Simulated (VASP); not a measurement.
# GaN in VASP: single point with revPBE+D3(BJ)

Aim: the single point of GaN with revPBE+D3(BJ).

All numbers are computed with VASP 6.6.1; they aren't measurements. Logs are shortened: lines on timing, memory, paths and dates and some standing lists are left out, and cuts for length are marked.

## Step 1: The cell of the first run

The cell holds a slab with vacuum, 2 atoms: a = 3.217 Å, b = 3.217 Å, c = 21.958 Å, α = 90.00°, β = 90.00°, γ = 120.00°.

## Step 2: Single point, revPBE+D3(BJ)

INCAR reads:

```
SYSTEM = GaN
ALGO     = Normal         ! electronic algorithm
DIPOL    = 0.5 0.5 0.661
EDIFF    = 1E-6           ! SCF threshold, eV
ENCUT    = 520            ! plane-wave cutoff, eV
GGA      = RE             ! functional
GGA_COMPAT= .False.      
IDIPOL   = 3            
ISIF     = 2              ! what is computed and relaxed
ISMEAR   = 0              ! smearing method
IVDW     = 12             ! dispersion correction
LASPH    = .True.         ! aspherical terms in the spheres
LCHARG   = .True.         ! write CHGCAR
LDIPOL   = .True.       
LELF     = .True.         ! ELF
LREAL    = .False.        ! projectors in reciprocal space
LVACPOTAV= .True.       
LVHAR    = .True.       
LWAVE    = .False.        ! write WAVECAR
NBANDS   = 16             ! bands
NELM     = 120            ! most SCF steps
NELMDL   = -8           
PREC     = Accurate       ! precision mode
SIGMA    = 0.04           ! smearing width, eV
```

KPOINTS reads:

```
k-points
0
Gamma
  12 12 1
  0 0 0
```

POSCAR reads:

```
GaN
1.0
    3.2169218122      0.0000000000      0.0000000000
   -1.6084609061      2.7859360113      0.0000000000
    0.0000000000      0.0000000000     21.9577200715
Ga N
1 1
Direct
    1.0000000000      0.0000000000      0.6577660016
    0.3333333333      0.6666666667      0.6644316211
```

Potentials or basis: VASP PAW PBE potentials, release 64 (Ga_d, N).

The run is started by

```console
cat potpaw_PBE.64/Ga_d/POTCAR potpaw_PBE.64/N/POTCAR > POTCAR
mpirun -np 1 vasp_std > vasp.out
```

OUTCAR:

```text
SYSTEM = GaN
   EDIFF = 1E-6
   ENCUT = 520
   GGA = RE
   ISIF = 2
   ISMEAR = 0
   IVDW = 12
   LASPH = .True.
   LREAL = .False.
   NELM = 120
   NELMDL = -8
   PREC = Accurate
 IVDW          = 12

 ion  position               nearest neighbor table
   1  0.000  0.000  0.658-   2 1.86   2 1.86   2 1.86
   2  0.333  0.667  0.664-   1 1.86   1 1.86   1 1.86

  LATTYP: Found a hexagonal cell.
 ALAT       =     3.2169218122
 C/A-ratio  =     6.8256928062

  Lattice vectors:

 A1 = (   3.2169218122,   0.0000000000,   0.0000000000)
 A2 = (  -1.6084609061,   2.7859360113,   0.0000000000)
 A3 = (   0.0000000000,   0.0000000000,  21.9577200715)

Analysis of symmetry for initial positions (statically):
=====================================================================
 Subroutine PRICEL returns:
 Original cell was already a primitive cell.

 Routine SETGRP: Setting up the symmetry group for a
 hexagonal supercell.

 Subroutine GETGRP returns: Found  6 space group operations
 (whereof  6 operations were pure point group operations)
 out of a pool of 24 trial point group operations.

The static configuration has the point symmetry C_3v.

Analysis of symmetry for dynamics (positions and initial velocities):
=====================================================================
 Subroutine PRICEL returns:
 Original cell was already a primitive cell.

 Routine SETGRP: Setting up the symmetry group for a
 hexagonal supercell.

 Subroutine GETGRP returns: Found  6 space group operations
 (whereof  6 operations were pure point group operations)
 out of a pool of 24 trial point group operations.

The dynamic configuration has the point symmetry C_3v.

 Subroutine INISYM returns: Found  6 space group operations
 (whereof  6 operations are pure point group operations),
 and found     1 'primitive' translations

----------------------------------------------------------------------------------------

                                     Primitive cell

  volume of cell :     196.7881

  direct lattice vectors                    reciprocal lattice vectors
     3.216921812  0.000000000  0.000000000     0.310856172  0.179472895  0.000000000
    -1.608460906  2.785936011  0.000000000     0.000000000  0.358945789  0.000000000
     0.000000000  0.000000000 21.957720071     0.000000000  0.000000000  0.045542069

  length of vectors
     3.216921812  3.216921812 21.957720071     0.358945789  0.358945789  0.045542069

  position of ions in fractional coordinates (direct lattice)
     0.000000000  0.000000000  0.657766002
     0.333333333  0.666666667  0.664431621

  ion indices of the primitive-cell ions
   primitive index   ion index
                 1           1
                 2           2

----------------------------------------------------------------------------------------

 KPOINTS: k-points

Automatic generation of k-mesh.
 Grid dimensions read from file:
 generate k-points for:   12   12    1

 Generating k-lattice:

  Cartesian coordinates                     Fractional coordinates (reciprocal lattice)
     0.025904681  0.014956075  0.000000000     0.083333333  0.000000000  0.000000000
     0.000000000  0.029912149  0.000000000     0.000000000  0.083333333  0.000000000
     0.000000000  0.000000000  0.045542069     0.000000000  0.000000000  1.000000000

  Length of vectors
     0.029912149  0.029912149  0.045542069

  Shift w.r.t. Gamma in fractional coordinates (k-lattice)
     0.000000000  0.000000000  0.000000000

 Subroutine IBZKPT returns following result:
 ===========================================

 Found     19 irreducible k-points:

 Following reciprocal coordinates:
            Coordinates               Weight
  0.000000  0.000000  0.000000      1.000000
  0.083333  0.000000  0.000000      6.000000
  0.166667 -0.000000  0.000000      6.000000
  0.250000 -0.000000  0.000000      6.000000
  0.333333 -0.000000  0.000000      6.000000
  0.416667  0.000000  0.000000      6.000000
[... 11 lines left out ...]
  0.333333  0.250000  0.000000     12.000000
  0.333333  0.333333  0.000000      2.000000
   k-points           NKPTS =     19   k-points in BZ     NKDIM =     19   number of bands    NBANDS=     16
   number of dos      NEDOS =    301   number of ions     NIONS =      2
   total plane-waves  NPLWV =  96768
   dimension x,y,z NGX =    24 NGY =   24 NGZ =  168
   dimension x,y,z NGXF=    48 NGYF=   48 NGZF=  336
   ions per type =               1   1
   NGX,Y,Z   is equivalent  to a cutoff of  12.40, 12.40, 12.72 a.u.
   NGXF,Y,Z  is equivalent  to a cutoff of  24.81, 24.81, 25.44 a.u.
 SYSTEM =  GaN
   PREC   = accura    normal or accurate (medium, high low for compatibility)
   ISTART =      0    job   : 0-new  1-cont  2-samecut
   ICHARG =      2    charge: 1-file 2-atom 10-const
   ISPIN  =      1    spin polarized calculation?
   LNONCOLLINEAR =      F non collinear calculations
   LSORBIT =      F    spin-orbit coupling
   LASPH  =      T    aspherical Exc in radial PAW
   ENCUT  =  520.0 eV  38.22 Ry    6.18 a.u.   5.98  5.98 40.83*2*pi/ulx,y,z
   NELM   =    120;   NELMIN=  2; NELMDL= -8     # of ELM steps
   EDIFF  = 0.1E-05   stopping-criterion for ELM
   LREAL  =      F    real-space projection
   EDIFFG = 0.1E-04   stopping-criterion for IOM
   NSW    =      0    number of steps for IOM
   IBRION =     -1    ionic relax: 0-MD 1-quasi-New 2-CG
   NFREE  =      0    steps in history (QN), initial steepest desc. (CG)
   ISIF   =      2    stress and relaxation
   ISYM   =      2    0-nonsym 1-usesym 2-fastsym
   POTIM  = 0.5000    time-step for ionic-motion
   TEBEG  =    0.0;   TEEND  =   0.0 temperature during run
   PSTRESS=    0.0 pullay stress
   NELECT =      18.0000    total number of electrons
   NUPDOWN=      -1.0000    fix difference up-down
   EMIN   =  10.00;   EMAX   =-10.00  energy-range for DOS
   EFERMI =   0.00;   METHOD = LEGACY
   ISMEAR =     0;   SIGMA  =   0.04  broadening in eV -4-tet -1-fermi 0-gaus
   EFERMI_NEDOS =   21; number of points for ismear=-14 and -15
   IALGO  =     38    algorithm
   IMIX   =      4    mixing-type and parameters
     AMIX     =   0.40;   BMIX     =  1.00
     AMIX_MAG =   1.60;   BMIX_MAG =  1.00
  volume/ion in A,a.u.               =      98.39       664.00
  Fermi-wavevector in a.u.,A,eV,Ry     =   0.737620  1.393900  7.402703  0.544083
  Thomas-Fermi vector in A             =   1.831345
   LORBIT       =      0    0 simple, 1 ext, 2 COOP (PROOUT), +10 PAW based schemes
   GGA     = RE    functional components
   LHFCALC =     F    Hartree Fock is set to
   AEXX    =    0.0000 exact exchange contribution
   IVDW    =    12    specifies the selected vdW correction
   LEPSILON=     F    determine dielectric tensor
   LRPA    =     F    only Hartree local field effects (RPA)
 non-spin polarized calculation
 Gauss-broadening in eV      SIGMA  =   0.04
  energy-cutoff  :      520.00
  volume of cell :      196.79
 maximum number of plane-waves:      5364
 NGX is ok and might be reduce to    24
   NGX = 11   NGY = 11   NGZ = 81

 number of electron      17.9999978 magnetization

 dipolmoment           0.000000      0.000000      0.042123 electrons x Angstroem

 Free energy of the ion-electron system (eV)
  ---------------------------------------------------
  ext. energy  EPLUGINS =         0.00000000
  ---------------------------------------------------
  free energy    TOTEN  =       -10.85297518 eV

  energy without entropy =      -10.85297518  energy(sigma->0) =      -10.85297518

 E-fermi :  -3.8577     XC(G=0):  -2.0066

 val. band max:       -4.0218359112   @ k =   0.3333   0.3333   0.0000
 cond. band min:      -1.8726657195   @ k =   0.0000   0.0000   0.0000
 fundamental gap:      2.1491701917
 Fermi energy:        -3.8576758136

 k-point     1 :       0.0000    0.0000    0.0000
  band No.  band energies     occupation
      1     -19.2311      2.00000
      2     -17.3594      2.00000
      3     -17.3594      2.00000
      4     -17.1423      2.00000
      5     -17.1423      2.00000
      6     -16.4967      2.00000
[... 8 lines left out ...]
     15       2.7823      0.00000
     16       3.2374      0.00000

 k-point     2 :       0.0833    0.0000    0.0000
  band No.  band energies     occupation
      1     -19.1804      2.00000
      2     -17.3645      2.00000
      3     -17.3414      2.00000
      4     -17.1502      2.00000
      5     -17.1430      2.00000
      6     -16.4572      2.00000
[... 8 lines left out ...]
     15       2.9358      0.00000
     16       3.3103      0.00000

 k-point     3 :       0.1667   -0.0000    0.0000
  band No.  band energies     occupation
      1     -19.0465      2.00000
      2     -17.3717      2.00000
      3     -17.2922      2.00000
      4     -17.1715      2.00000
      5     -17.1439      2.00000
      6     -16.3341      2.00000
[... 8 lines left out ...]
     15       3.3594      0.00000
     16       3.5227      0.00000

 k-point     4 :       0.2500   -0.0000    0.0000
  band No.  band energies     occupation
      1     -18.8790      2.00000
      2     -17.3665      2.00000
      3     -17.2285      2.00000
      4     -17.1994      2.00000
      5     -17.1400      2.00000
      6     -16.1146      2.00000
[... 8 lines left out ...]
     15       3.7953      0.00000
     16       4.0051      0.00000
[... 229 lines left out ...]
 k-point    17 :       0.2500    0.2500    0.0000
  band No.  band energies     occupation
      1     -18.6028      2.00000
      2     -17.3578      2.00000
      3     -17.2383      2.00000
      4     -17.1928      2.00000
      5     -17.0732      2.00000
      6     -15.2991      2.00000
[... 8 lines left out ...]
     15       5.2900      0.00000
     16       5.7501      0.00000

 k-point    18 :       0.3333    0.2500    0.0000
  band No.  band energies     occupation
      1     -18.5610      2.00000
      2     -17.3507      2.00000
      3     -17.2415      2.00000
      4     -17.1999      2.00000
      5     -17.0628      2.00000
      6     -15.0588      2.00000
[... 8 lines left out ...]
     15       6.1647      0.00000
     16       6.6088      0.00000

 k-point    19 :       0.3333    0.3333    0.0000
  band No.  band energies     occupation
      1     -18.5431      2.00000
      2     -17.3528      2.00000
      3     -17.2386      2.00000
      4     -17.2072      2.00000
      5     -17.0628      2.00000
      6     -14.9607      2.00000
[... 8 lines left out ...]
     15       6.9910      0.00000
     16       7.2235      0.00000

------------------------ aborting loop because EDIFF is reached ----------------------------------------

 Edisp (eV)   -0.35794

 E8    (eV) :    -0.2469

  FORCE on cell =-STRESS in cart. coord.  units (eV):
  Direction    XX          YY          ZZ          XY          YZ          ZX
  --------------------------------------------------------------------------------------
  -------------------------------------------------------------------------------------
  Total      -0.20139    -0.20139    -0.08481     0.00000    -0.00000     0.00000
  in kB      -1.63966    -1.63966    -0.69052     0.00000    -0.00000     0.00000
  external pressure =       -1.32 kB  Pullay stress =        0.00 kB

 VOLUME and BASIS-vectors are now :
 -----------------------------------------------------------------------------
  energy-cutoff  :      520.00
  volume of cell :      196.79
      direct lattice vectors                 reciprocal lattice vectors
     3.216921812  0.000000000  0.000000000     0.310856172  0.179472895  0.000000000
    -1.608460906  2.785936011  0.000000000     0.000000000  0.358945789  0.000000000
     0.000000000  0.000000000 21.957720071     0.000000000  0.000000000  0.045542069

 POSITION                                       TOTAL-FORCE (eV/Angst)
 -----------------------------------------------------------------------------------
      0.00000      0.00000     14.44304        -0.000000      0.000000      0.498672
     -0.00000      1.85729     14.58940         0.000000     -0.000000     -0.498672
 -----------------------------------------------------------------------------------
    total drift:                                0.000002      0.000000      0.000141

  FREE ENERGIE OF THE ION-ELECTRON SYSTEM (eV)
  ---------------------------------------------------
  free  energy   TOTEN  =       -11.2109153078 eV

  energy  without entropy=      -11.2109153077  energy(sigma->0) =      -11.21091531

 vacuum level on the upper side and lower side of the slab         1.615         0.764
```

Wall time 88 s (1 thread of Intel Xeon Platinum 8259CL at 2.50GHz (Skylake/Cascade Lake), shared host); peak memory 0.31 GiB.

Results:

| Quantity | Value |
| --- | --- |
| Free energy | -11.2109 eV |
| Largest force | 0.499 eV/Å |
| Band gap on the k mesh | 2.15 eV (least direct gap 2.41 eV) |
| Dispersion energy per atom | -0.179 eV |

Forces on the atoms (eV/Å):
```
Ga   0.000  0.000  0.499
N    0.000  0.000 -0.499
```

Caveat: the PAW data sets were made with another functional, which shifts forces and pressure a little.
